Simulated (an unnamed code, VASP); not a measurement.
# One calculation of Mg24O23, two programs

```
Mg O
1.0
     5.22957   -3.01929   -4.17804
    -5.22957    3.01929   -4.17804
     5.22957    9.05787    4.17804
Mg O
24 23
Direct
  0.78598 0.62032 0.16706
  0.29630 0.13045 0.16708
  0.62499 0.95835 0.33368
  0.12483 0.45832 0.33362
  0.45774 0.29126 0.50053
  0.95878 0.79243 0.50056
  0.29181 0.62449 0.66674
  0.79182 0.12456 0.66683
  0.12425 0.95767 0.83352
  0.62550 0.45879 0.83353
  0.95799 0.29143 0.99989
  0.45819 0.79142 0.99999
  0.87610 0.04013 0.16666
  0.37303 0.54352 0.16692
  0.70874 0.37549 0.33433
  0.20660 0.87525 0.33227
  0.54175 0.70824 0.50044
  0.04153 0.20744 0.49939
  0.37568 0.04118 0.66724
  0.87530 0.54080 0.66661
  0.20813 0.37451 0.83311
  0.70902 0.87476 0.83420
  0.04151 0.71017 0.00195
  0.54106 0.20793 0.99970
  0.54077 0.37555 0.16703
  0.87394 0.20900 0.33322
  0.37480 0.70866 0.33413
  0.70834 0.54136 0.50033
  0.20914 0.04137 0.50089
  0.54214 0.87457 0.66726
  0.04183 0.37427 0.66646
  0.37516 0.20803 0.83372
  0.87544 0.70736 0.83314
  0.20779 0.54138 0.99948
  0.70719 0.04232 0.00021
  0.62565 0.79163 0.16694
  0.12467 0.29064 0.16674
  0.45690 0.12455 0.33297
  0.95786 0.62590 0.33293
  0.29151 0.45804 0.50009
  0.79165 0.95827 0.50023
  0.12526 0.79139 0.66709
  0.62524 0.29139 0.66706
  0.95830 0.12463 0.83352
  0.45849 0.62468 0.83346
  0.79202 0.45974 0.00119
  0.29120 0.95868 0.00109
```

Alike in both runs: task single point; functional PBE; k mesh 2 × 2 × 2; occupations gaussian, width 0.05 eV; collinear spin.

|  | VASP | unnamed code |
| --- | --- | --- |
| version | VASP 6.6.1 | unnamed code |
| potentials or method | VASP PAW PBE potentials, release 64 (Mg, O) | scalar-relativistic, plane waves, PAW |
| plane-wave cutoff (eV) | 520 | 420 |
| valence electrons in the cell | 186 | 378 |

```tsv
	VASP	unnamed code	unnamed code less VASP
gap on the k mesh at the Fermi level (eV)	1.84	1.83	-0.006
rms of the force components (eV/Å)	0.010	0.009	-0.0003
net moment per atom (μB)	0.00	0.00	0.000
```

Atom by atom the forces differ by 0.003 eV/Å (rms over components). The functional is the same, so the differences come from potentials, cutoffs and numerics. VASP's potentials hold 186 valence electrons a cell and the unnamed code's 378, so a difference there can come from the potentials and not from the codes. The unnamed code's warnings: seeded moment not kept.

The k mesh is coarse, so the values compare programs but aren't converged.

Run times:

- unnamed code: 258 s of wall time on 4 threads of an Arm Neoverse N1, started by `dft run input.yaml --threads 4 --pin off --max-ram 10240MiB --backend cpu --events-out ev --progress --plain --runs-dir out`.

Each time is that of a single run on a host shared with other jobs, which can slow it. A time includes anything else that the run computed. The unnamed code was a development build. These times show the scale of the cost.
